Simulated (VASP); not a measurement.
# Te (R-3m) in VASP: single point with LDA

Aim: the single point of Te with LDA.

All numbers are computed with VASP 6.6.1; they aren't measurements. Logs are shortened: lines on timing, memory, paths and dates and some standing lists are left out, and cuts for length are marked.

## Step 1: The cell of the first run

It takes space group R-3m (No. 166, trigonal). Conventional cell: a = 4.612 Å, b = 4.612 Å, c = 5.073 Å, α = 90.00°, β = 90.00°, γ = 120.00°. Within 4.4 Å of Te (site symmetry -3m) lie 12 Te at 3.15 to 4.30 Å.

## Step 2: Single point, LDA

INCAR reads:

```
SYSTEM = Te
  PREC = Accurate
  ENCUT = 500
  EDIFF = 1E-6
  ISMEAR = -1
  SIGMA = 0.02
  LREAL = .FALSE.
  LASPH = .TRUE.
  NELM = 120
  ALGO = Normal
  ISIF = 2
  LWAVE = .FALSE.
  LCHARG = .TRUE.
  GGA = CA
  LELF = .TRUE.
  LVHAR = .TRUE.
  NBANDS = 9
  GGA_COMPAT = .FALSE.
```

KPOINTS reads:

```
Automatic mesh
0
G
  4 4 4
  0 0 0
```

POSCAR reads:

```
Te
1.0
    2.3059000000      1.3313100000      1.6909500000
   -2.3059000000      1.3313100000      1.6909500000
    0.0000000000     -2.6626300000      1.6909500000
Te
1
Direct
    0.5000000000      0.5000000000      0.5000000000
```

Potentials or basis: VASP PAW LDA potentials, release 64 (Te).

Run with:

```bash
$ cat potpaw_LDA.64/Te/POTCAR > POTCAR
$ mpirun -np 1 vasp_std > vasp.out
```

OUTCAR:

```text
SYSTEM = Te
   PREC = Accurate
   ENCUT = 500
   EDIFF = 1E-6
   ISMEAR = -1
   LREAL = .FALSE.
   LASPH = .TRUE.
   NELM = 120
   ISIF = 2
   GGA = CA

 ion  position               nearest neighbor table
   1  0.500  0.500  0.500-

  LATTYP: Found a trigonal (rhomboedric) cell.
 ALAT       =     3.1541893443
 COS(alpha) =    -0.0688995379

  Lattice vectors:

 A1 = (   2.3059000000,   1.3313100000,   1.6909500000)
 A2 = (  -2.3059000000,   1.3313100000,   1.6909500000)
 A3 = (   0.0000000000,  -2.6626300000,   1.6909500000)

Analysis of symmetry for initial positions (statically):
=====================================================================
 Subroutine PRICEL returns:
 Original cell was already a primitive cell.

 Routine SETGRP: Setting up the symmetry group for a
 trigonal (rhombohedral) supercell.

 Subroutine GETGRP returns: Found 12 space group operations
 (whereof 12 operations were pure point group operations)
 out of a pool of 12 trial point group operations.

The static configuration has the point symmetry D_3d.

Analysis of symmetry for dynamics (positions and initial velocities):
=====================================================================
 Subroutine PRICEL returns:
 Original cell was already a primitive cell.

 Routine SETGRP: Setting up the symmetry group for a
 trigonal (rhombohedral) supercell.

 Subroutine GETGRP returns: Found 12 space group operations
 (whereof 12 operations were pure point group operations)
 out of a pool of 12 trial point group operations.

The dynamic configuration has the point symmetry D_3d.

 Subroutine INISYM returns: Found 12 space group operations
 (whereof 12 operations are pure point group operations),
 and found     1 'primitive' translations

----------------------------------------------------------------------------------------

                                     Primitive cell

  volume of cell :      31.1460

  direct lattice vectors                    reciprocal lattice vectors
     2.305900000  1.331310000  1.690950000     0.216835075  0.125189662  0.197128094
    -2.305900000  1.331310000  1.690950000    -0.216835075  0.125189662  0.197128094
     0.000000000 -2.662630000  1.690950000     0.000000000 -0.250379325  0.197127354

  length of vectors
     3.154183417  3.154183417  3.154189344     0.318668145  0.318668145  0.318667538

  position of ions in fractional coordinates (direct lattice)
     0.500000000  0.500000000  0.500000000

  ion indices of the primitive-cell ions
   primitive index   ion index
                 1           1

----------------------------------------------------------------------------------------

 KPOINTS: Automatic mesh

Automatic generation of k-mesh.
 Grid dimensions read from file:
 generate k-points for:    4    4    4

 Generating k-lattice:

  Cartesian coordinates                     Fractional coordinates (reciprocal lattice)
     0.054208769  0.031297416  0.049282024     0.250000000  0.000000000  0.000000000
    -0.054208769  0.031297416  0.049282024     0.000000000  0.250000000  0.000000000
     0.000000000 -0.062594831  0.049281838     0.000000000  0.000000000  0.250000000

  Length of vectors
     0.079667036  0.079667036  0.079666885

  Shift w.r.t. Gamma in fractional coordinates (k-lattice)
     0.000000000  0.000000000  0.000000000

 Subroutine IBZKPT returns following result:
 ===========================================

 Found     13 irreducible k-points:

 Following reciprocal coordinates:
            Coordinates               Weight
  0.000000  0.000000  0.000000      1.000000
  0.250000  0.000000  0.000000      6.000000
  0.500000  0.000000  0.000000      3.000000
  0.250000  0.250000  0.000000      6.000000
  0.500000  0.250000  0.000000     12.000000
 -0.250000  0.250000  0.000000      6.000000
  0.500000  0.500000  0.000000      3.000000
  0.250000  0.250000  0.250000      2.000000
  0.500000  0.250000  0.250000      6.000000
 -0.250000  0.250000  0.250000      6.000000
  0.500000  0.500000  0.250000      6.000000
 -0.250000  0.500000  0.250000      6.000000
  0.500000  0.500000  0.500000      1.000000
   k-points           NKPTS =     13   k-points in BZ     NKDIM =     13   number of bands    NBANDS=      9
   number of dos      NEDOS =    301   number of ions     NIONS =      1
   total plane-waves  NPLWV =  13824
   dimension x,y,z NGX =    24 NGY =   24 NGZ =   24
   dimension x,y,z NGXF=    48 NGYF=   48 NGZF=   48
   ions per type =               1
   NGX,Y,Z   is equivalent  to a cutoff of  12.65, 12.65, 12.65 a.u.
   NGXF,Y,Z  is equivalent  to a cutoff of  25.30, 25.30, 25.30 a.u.
 SYSTEM =  Te
   PREC   = accura    normal or accurate (medium, high low for compatibility)
   ISTART =      0    job   : 0-new  1-cont  2-samecut
   ICHARG =      2    charge: 1-file 2-atom 10-const
   ISPIN  =      1    spin polarized calculation?
   LNONCOLLINEAR =      F non collinear calculations
   LSORBIT =      F    spin-orbit coupling
   LASPH  =      T    aspherical Exc in radial PAW
   ENCUT  =  500.0 eV  36.75 Ry    6.06 a.u.   5.75  5.75  5.75*2*pi/ulx,y,z
   NELM   =    120;   NELMIN=  2; NELMDL= -5     # of ELM steps
   EDIFF  = 0.1E-05   stopping-criterion for ELM
   LREAL  =      F    real-space projection
[... 7 lines left out ...]
   TEBEG  =    0.0;   TEEND  =   0.0 temperature during run
   PSTRESS=    0.0 pullay stress
   NELECT =       6.0000    total number of electrons
   NUPDOWN=      -1.0000    fix difference up-down
   EMIN   =  10.00;   EMAX   =-10.00  energy-range for DOS
   EFERMI =   0.00;   METHOD = LEGACY
   ISMEAR =    -1;   SIGMA  =   0.02  broadening in eV -4-tet -1-fermi 0-gaus
   EFERMI_NEDOS =   21; number of points for ismear=-14 and -15
   IALGO  =     38    algorithm
   IMIX   =      4    mixing-type and parameters
     AMIX     =   0.40;   BMIX     =  1.00
     AMIX_MAG =   1.60;   BMIX_MAG =  1.00
  volume/ion in A,a.u.               =      31.15       210.18
  Fermi-wavevector in a.u.,A,eV,Ry     =   0.945492  1.786720 12.162987  0.893954
  Thomas-Fermi vector in A             =   2.073398
   LORBIT       =      0    0 simple, 1 ext, 2 COOP (PROOUT), +10 PAW based schemes
   GGA     = CA    functional components
   LHFCALC =     F    Hartree Fock is set to
   AEXX    =    0.0000 exact exchange contribution
   IVDW    =     0    specifies the selected vdW correction
   LEPSILON=     F    determine dielectric tensor
   LRPA    =     F    only Hartree local field effects (RPA)
 non-spin polarized calculation
  energy-cutoff  :      500.00
  volume of cell :       31.15
 maximum number of plane-waves:       810
 NGX is ok and might be reduce to    24

 number of electron       5.9999997 magnetization

 Free energy of the ion-electron system (eV)
  ---------------------------------------------------
  ext. energy  EPLUGINS =         0.00000000
  ---------------------------------------------------
  free energy    TOTEN  =        -3.82462712 eV

  energy without entropy =       -3.81988862  energy(sigma->0) =       -3.82225787

 E-fermi :   5.9513     XC(G=0):  -9.7137

 val. band max:        5.9414359727   @ k =   0.5000   0.2500   0.2500
 cond. band min:       6.3342497252   @ k =  -0.2500   0.5000   0.2500
 fundamental gap:      0.3928137525
 Fermi energy:         5.9513069691

 k-point     1 :       0.0000    0.0000    0.0000
  band No.  band energies     occupation
      1      -7.0618      2.00000
      2       7.8713      0.00000
      3       8.3453      0.00000
      4       8.3453      0.00000
      5      13.0130      0.00000
      6      13.0130      0.00000
      7      13.5039      0.00000
      8      23.7244      0.00000
      9      23.7975      0.00000

 k-point     2 :       0.2500    0.0000    0.0000
  band No.  band energies     occupation
      1      -6.3235      2.00000
      2       3.6499      2.00000
      3       8.6139      0.00000
      4       8.9316      0.00000
      5      13.6968      0.00000
      6      14.1857      0.00000
      7      18.3148      0.00000
      8      19.2801      0.00000
      9      19.7514      0.00000

 k-point     3 :       0.5000    0.0000    0.0000
  band No.  band energies     occupation
      1      -5.1976      2.00000
      2       0.6248      2.00000
      3       9.3562      0.00000
      4       9.6903      0.00000
      5      14.6124      0.00000
      6      15.9012      0.00000
      7      16.8372      0.00000
      8      18.0110      0.00000
      9      18.1973      0.00000

 k-point     4 :       0.2500    0.2500    0.0000
  band No.  band energies     occupation
      1      -5.5208      2.00000
      2       4.0612      2.00000
      3       4.1456      2.00000
      4       9.3542      0.00000
      5      14.5661      0.00000
      6      15.5176      0.00000
      7      19.5545      0.00000
      8      19.7933      0.00000
      9      20.1713      0.00000

 k-point     5 :       0.5000    0.2500    0.0000
  band No.  band energies     occupation
      1      -4.4630      2.00000
      2       1.3277      2.00000
      3       5.2882      2.00000
      4      10.1054      0.00000
      5      11.6722      0.00000
      6      15.9658      0.00000
      7      18.0632      0.00000
      8      18.9414      0.00000
      9      20.6134      0.00000

 k-point     6 :      -0.2500    0.2500    0.0000
  band No.  band energies     occupation
      1      -5.6518      2.00000
      2       4.5080      2.00000
      3       4.6568      2.00000
      4       9.3639      0.00000
      5      13.3030      0.00000
      6      14.7061      0.00000
      7      19.1158      0.00000
      8      19.2516      0.00000
      9      19.5052      0.00000

 k-point     7 :       0.5000    0.5000    0.0000
  band No.  band energies     occupation
      1      -3.3255      2.00000
      2       1.9544      2.00000
      3       2.6859      2.00000
      4       8.8737      0.00000
      5      10.8352      0.00000
      6      17.3576      0.00000
      7      19.0913      0.00000
      8      19.1561      0.00000
      9      19.6137      0.00000

 k-point     8 :       0.2500    0.2500    0.2500
  band No.  band energies     occupation
      1      -4.6597      2.00000
      2       4.5554      2.00000
      3       4.5554      2.00000
      4       4.7843      2.00000
      5      14.6336      0.00000
      6      15.9039      0.00000
      7      15.9039      0.00000
      8      21.0586      0.00000
      9      21.0587      0.00000

 k-point     9 :       0.5000    0.2500    0.2500
  band No.  band energies     occupation
      1      -3.6727      2.00000
      2       2.0882      2.00000
      3       5.5988      2.00000
      4       5.9414      1.24188
      5      11.6769      0.00000
      6      12.6832      0.00000
      7      16.8866      0.00000
      8      21.2846      0.00000
      9      21.7607      0.00000

 k-point    10 :      -0.2500    0.2500    0.2500
  band No.  band energies     occupation
      1      -4.9125      2.00000
      2       4.8834      2.00000
      3       5.0018      2.00000
      4       5.5841      2.00000
      5      13.7759      0.00000
      6      14.5811      0.00000
      7      16.6470      0.00000
      8      19.6142      0.00000
      9      20.2416      0.00000

 k-point    11 :       0.5000    0.5000    0.2500
  band No.  band energies     occupation
      1      -2.5766      2.00000
      2       2.6174      2.00000
      3       3.3122      2.00000
      4       6.8363      0.00000
      5       9.7020      0.00000
      6      13.4423      0.00000
      7      14.1129      0.00000
      8      17.6708      0.00000
      9      22.5819      0.00000

 k-point    12 :      -0.2500    0.5000    0.2500
  band No.  band energies     occupation
      1      -3.7777      2.00000
      2       1.9396      2.00000
      3       5.9332      1.42478
      4       6.3342      0.00000
      5      12.2832      0.00000
      6      13.3454      0.00000
      7      15.6501      0.00000
      8      19.4045      0.00000
      9      20.5384      0.00000

 k-point    13 :       0.5000    0.5000    0.5000
  band No.  band energies     occupation
      1      -1.3742      2.00000
      2       3.5153      2.00000
      3       3.5154      2.00000
      4       4.4604      2.00000
      5      10.8292      0.00000
      6      10.8293      0.00000
      7      12.2862      0.00000
      8      14.0042      0.00000
      9      28.1166      0.00000

------------------------ aborting loop because EDIFF is reached ----------------------------------------

  FORCE on cell =-STRESS in cart. coord.  units (eV):
  Direction    XX          YY          ZZ          XY          YZ          ZX
  --------------------------------------------------------------------------------------
  -------------------------------------------------------------------------------------
  Total       -0.6087830     -0.6087842     -0.2602630      0.0000000      0.0000005      0.0000000
  in kB      -31.3162899    -31.3163533    -13.3881388      0.0000000      0.0000264      0.0000000
  external PRESSURE =     -25.3402607 kB  Pullay stress =       0.0000000 kB

 VOLUME and BASIS-vectors are now :
 -----------------------------------------------------------------------------
  energy-cutoff  :      500.00
  volume of cell :       31.15
      direct lattice vectors                 reciprocal lattice vectors
     2.305900000  1.331310000  1.690950000     0.216835075  0.125189662  0.197128094
    -2.305900000  1.331310000  1.690950000    -0.216835075  0.125189662  0.197128094
     0.000000000 -2.662630000  1.690950000     0.000000000 -0.250379325  0.197127354

 POSITION                                       TOTAL-FORCE (eV/Angst)
 -----------------------------------------------------------------------------------
      0.00000     -0.00001      2.53642         0.000000     -0.000000     -0.000000
 -----------------------------------------------------------------------------------
    total drift:                                0.000000      0.000000     -0.000000

  FREE ENERGIE OF THE ION-ELECTRON SYSTEM (eV)
  ---------------------------------------------------
  free  energy   TOTEN  =        -3.8246271176 eV

  energy  without entropy=       -3.8198886232  energy(sigma->0) =       -3.82225787
```

It took 2.9 s on 1 thread of Intel Xeon 8481C, shared host; peak memory 0.12 GiB.

What came out:

```
Free energy            : -3.8246 eV
Pressure               : -2.5 GPa
Band gap on the k mesh : zero (bands 3 and 4 overlap by 4.90 eV)
```

Levels at points of the mesh, in eV from the Fermi level:
| k point | band 1 | band 2 | band 3 | band 4 | band 5 | band 6 | band 7 | band 8 |
| --- | --- | --- | --- | --- | --- | --- | --- | --- |
| (0.00, 0.00, 0.00) | -13.01 | 1.92 | 2.39 | 2.39 | 7.06 | 7.06 | 7.55 | 17.77 |
| (0.50, 0.00, 0.00) | -11.15 | -5.33 | 3.40 | 3.74 | 8.66 | 9.95 | 10.89 | 12.06 |
| (0.50, 0.50, 0.00) | -9.28 | -4.00 | -3.27 | 2.92 | 4.88 | 11.41 | 13.14 | 13.20 |
| (0.50, 0.50, 0.50) | -7.33 | -2.44 | -2.44 | -1.49 | 4.88 | 4.88 | 6.33 | 8.05 |

Caveat: the k points lie up to 0.50 Å⁻¹ apart, too coarse for converged energies and pressures of a metal; spin-orbit coupling is left out, which moves the levels of the heavy elements.

The gap in the log of VASP goes by the Fermi energy; the results here count the filled bands.